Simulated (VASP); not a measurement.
Here is a VASP 6.6.1 calculation.

File INCAR:

```
PREC = Accurate ; ENCUT = 600
EDIFF = 1E-8 ; ISMEAR = 0
SIGMA = 0.01 ; LREAL = F
LASPH = T ; NELM = 80
ALGO = Normal ; ISIF = 3
LWAVE = F ; LCHARG = F
GGA = CA ; IBRION = 6
NFREE = 2 ; POTIM = 0.015
NSW = 1
```

The input KPOINTS:

```
Automatic mesh
0
Gamma
  10 10 10
```

The input POSCAR:

```
C
1.0
    0.0000000000      1.7609084281      1.7609084281
    1.7609084281      0.0000000000      1.7609084281
    1.7609084281      1.7609084281      0.0000000000
C
2
Direct
    0.5000000000      0.5000000000      0.5000000000
    0.7500000000      0.7500000000      0.7500000000
```

Potentials or basis: VASP PAW LDA potentials, release 64 (C).

Run with:

```sh
$ cat potpaw_LDA.64/C/POTCAR > POTCAR
$ mpirun -np 1 vasp_std > vasp.out
```

Question: What does it give for the elastic constants C11, C12, C44?

Answer: 1124, 162, 605 GPa.

Question: Predict the Voigt bulk modulus.

Answer: 483 GPa.

Question: What does it give for the highest phonon frequency at Γ?

Answer: 1338 cm⁻¹.

Clamped-ion elastic tensor (GPa):
```
1124  162  162    0    0    0
 162 1124  162    0    0    0
 162  162 1124    0    0    0
   0    0    0  614    0    0
   0    0    0    0  614    0
   0    0    0    0    0  614
```

Note on the elastic constants: the cell is under a pressure of 4.9 GPa, the mean of the first three numbers on the first "in kB" line of OUTCAR. By the convention of its IBRION = 6 tables, VASP leaves the pressure out of the nine constants of the upper-left block (C11, C12, …, C33). The slopes of stress against strain, which give the moduli and decide stability, include it. So 4.9 GPa was added to those nine, and the others, such as C44, are unchanged. That makes C11 1124 GPa in place of 1119, and the Voigt bulk modulus 483 GPa in place of 478.

Caveat: the cell is under stress, which shifts elastic constants.

The LDA elastic-constant run behind this (2 atoms in its input) needed 2 min of wall time on one MPI rank of Intel Xeon Platinum 8259CL (Skylake/Cascade Lake). The host was shared with other jobs, which can slow a run.
